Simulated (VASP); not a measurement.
# Al2O3 (P1) in VASP: a series of runs, part 2 of 2

VASP 6.6.1. Earlier steps stand in the parts before.

### Step 4. Single point, PBE

Input file INCAR:

```
PREC     = Accurate       # precision mode
ENCUT    = 520            # plane-wave cutoff, eV
EDIFF    = 1E-6           # SCF threshold, eV
ISMEAR   = -1             # smearing method
SIGMA    = 0.3            # smearing width, eV
LREAL    = Auto         
LASPH    = T              # aspherical terms in the spheres
NELM     = 60             # most SCF steps
ALGO     = Normal         # electronic algorithm
ISIF     = 2              # what is computed and relaxed
LWAVE    = F              # write WAVECAR
LCHARG   = F              # write CHGCAR
GGA      = PE             # functional
NBANDS   = 64             # bands
```

Input file KPOINTS:

```
regular mesh
0
Gamma
  3 3 3
```

Input file POSCAR:

```
Al2O3
1.0
   -2.4419060000     -1.4098350000      8.8875410000
    2.4419060000     -1.4098350000      8.8875410000
    0.0000000000      2.8196700000      8.8875410000
Al O
8 12
Direct
   -0.0185525235      0.1789571267      0.1028290629
    0.1045222944      0.1143097310      0.3319952507
    0.3022106576      0.3011459155      0.3564364675
    0.3200072802      0.4476125197      0.4835024172
    0.5007030793      0.5602876825      0.6383094159
    0.6966313321      0.6517074079      0.6699135528
    0.6396808229      0.8701565250      0.9588432467
    0.9219801428      0.9134212547      0.9951565712
    0.9135650559      0.3546164314      0.6076692120
    0.0747812617      0.9080238189      0.6659974397
    0.2714273353      0.5885976113      0.9952913889
    0.5880400704      0.9326888816      0.3416984619
    0.8385890604      0.5776863066      0.2201727798
    0.4825486470      0.1875741476      0.9692845511
    0.2705116828      0.8942457659      0.2079732088
    0.5933337431      0.3894356406      0.1240722049
    0.6821227853      0.2588059172      0.4438300288
   -0.0245225949      0.5586284355      0.8267992736
    0.2661873752      0.0855907429      0.7549284502
   -0.0378632624      0.7528715161      0.4009134619
```

Potentials or basis: VASP PAW PBE potentials, release 64 (Al, O).

Launch:

```console
> cat potpaw_PBE.64/Al/POTCAR potpaw_PBE.64/O/POTCAR > POTCAR
> mpirun -np 1 vasp_std > vasp.out
```

OUTCAR:

```text
PREC = Accurate
   ENCUT = 520
   EDIFF = 1E-6
   ISMEAR = -1
   LREAL = Auto
   LASPH = T
   NELM = 60
   ISIF = 2
   GGA = PE

 ion  position               nearest neighbor table
   1  0.981  0.179  0.103-  15 1.73  18 1.83  17 1.91  16 2.04  19 2.09  20 2.20   4 2.61   2 2.66
                             4 2.80   4 3.08   7 3.12   6 3.22   7 3.24
   2  0.105  0.114  0.332-  10 1.60  15 1.86  14 1.98  13 2.03  17 2.14   7 2.51   1 2.66   5 2.88
                             7 2.91   5 3.08
   3  0.302  0.301  0.356-   9 1.77  12 1.82  16 1.84  11 1.84  19 2.02  20 2.38   4 2.61   6 2.70
                             6 2.88   8 3.00   8 3.03   6 3.03   8 3.10
   4  0.320  0.448  0.484-  17 1.83  18 1.97  16 2.01  19 2.01  20 2.02  15 2.10   1 2.61   3 2.61
                             1 2.80   1 3.08   6 3.10   7 3.19
   5  0.501  0.560  0.638-  14 1.80  13 1.94  10 1.95  11 2.00  12 2.19   9 2.21   6 2.86   8 2.88
                             2 2.88   2 3.08   8 3.14   8 3.15   7 3.30   7 3.34
   6  0.697  0.652  0.670-  20 1.59   9 1.78  16 2.00  12 2.05  19 2.26  11 2.34   3 2.70   5 2.86
                             3 2.88   3 3.03   8 3.08   4 3.10   1 3.22   8 3.32
   7  0.640  0.870  0.959-  15 1.75  18 1.89  14 1.92  13 2.10  17 2.35  10 2.39   2 2.51   2 2.91
                             1 3.12   4 3.19   1 3.24   8 3.29   5 3.30   5 3.34
   8  0.922  0.913  0.995-  11 1.66  12 1.69  10 2.01   9 2.07  13 2.20  14 2.44   5 2.88   3 3.00
[... 1112 lines left out ...]

------------------------ aborting loop because EDIFF is reached ----------------------------------------

  FORCE on cell =-STRESS in cart. coord.  units (eV):
  Direction    XX          YY          ZZ          XY          YZ          ZX
  --------------------------------------------------------------------------------------
  -------------------------------------------------------------------------------------
  Total        5.6803550      9.7188904      3.3303316      3.2956115      0.8092233     -8.1440655
  in kB       49.5742281     84.8197852     29.0648415     28.7618287      7.0623439    -71.0757979
  external PRESSURE =      54.4862850 kB  Pullay stress =       0.0000000 kB

 VOLUME and BASIS-vectors are now :
 -----------------------------------------------------------------------------
  energy-cutoff  :      520.00
  volume of cell :      183.58
      direct lattice vectors                 reciprocal lattice vectors
    -2.441906000 -1.409835000  8.887541000    -0.204758087 -0.118217144  0.037505687
     2.441906000 -1.409835000  8.887541000     0.204758087 -0.118217144  0.037505687
     0.000000000  2.819670000  8.887541000     0.000000000  0.236434287  0.037505687

 POSITION                                       TOTAL-FORCE (eV/Angst)
 -----------------------------------------------------------------------------------
     -1.95961     -1.34603     11.22704         1.920360      1.477793     -4.647942
      0.02390      0.62760      4.89550         5.094956     -4.476289      0.034335
     -0.00260      0.15440      8.53020        -0.333777     -0.636949      0.001693
      0.31160      0.28110     11.11940         1.612733     -0.504231     -0.417649
      0.14550      0.30400     15.10260         0.092744     -0.545520      1.433738
     -0.10970     -0.01200     17.93730         3.516584      5.114700     -1.632167
[... 12 lines left out ...]
     -0.44100      1.63270      9.83590         0.354292     -1.492782      1.859215
     -0.51101     -1.28744     18.80534        -2.603751     -3.714969      3.826889
 -----------------------------------------------------------------------------------
    total drift:                                0.000175      0.003054      0.002912

  FREE ENERGIE OF THE ION-ELECTRON SYSTEM (eV)
  ---------------------------------------------------
  free  energy   TOTEN  =      -140.6446072582 eV

  energy  without entropy=     -140.6385994753  energy(sigma->0) =     -140.64160337
```

Wall time 19 min (1 thread of Intel Xeon Platinum 8259CL at 2.50GHz (Skylake/Cascade Lake), shared host); peak memory 0.68 GiB.

Results:

```
Free energy            : -140.6446 eV
Pressure               : 5.4 GPa
Largest force          : 6.782 eV/Å
Band gap on the k mesh : 3.71 eV (least direct gap 3.71 eV)
```

Forces in eV/Å, atoms in the order of the input:
```
Al   1.920  1.478 -4.648
Al   5.095 -4.476  0.034
Al  -0.334 -0.637  0.002
Al   1.613 -0.504 -0.418
Al   0.093 -0.546  1.434
Al   3.517  5.115 -1.632
Al  -4.077 -2.807  2.131
Al   1.769 -2.311 -3.221
O   -0.561  3.625 -0.905
O   -2.840  1.547  1.118
O   -2.534 -2.085  2.024
O    1.482  2.805  1.908
O    0.972  2.937 -2.265
O   -0.102  0.729 -3.566
O   -1.617 -0.370  1.461
O   -0.044 -1.021  1.560
O   -1.010  1.626 -0.170
O   -1.094  0.103 -0.533
O    0.354 -1.493  1.859
O   -2.604 -3.715  3.827
```

Caveat: the k points lie up to 0.50 Å⁻¹ apart; so wide a smearing shifts energies and pressures; forces of over 1 eV/Å act on the atoms, so gaps and moduli don't describe the material at rest.

### Step 5. The runs side by side

```csv
cell,gap on the mesh (eV),pressure (GPa),largest force (eV/Å)
"as given, atomic positions A",3.49,5.0,4.78
"as given, atomic positions B",3.64,5.2,8.98
"as given, atomic positions C",3.71,5.4,6.78
```

Alike in all rows: task single point; level PBE; potentials or basis VASP PAW PBE potentials, release 64 (Al, O); no spin polarisation; k mesh 3 × 3 × 3; cutoff (eV) 520; smearing fermi-dirac 0.3 eV.

Caveats: all runs use coarse meshes; so wide a smearing shifts energies and pressures; forces of over 1 eV/Å act on the atoms, so gaps and moduli don't describe the material at rest.

Absolute energies hang on the potentials; compare differences alone.
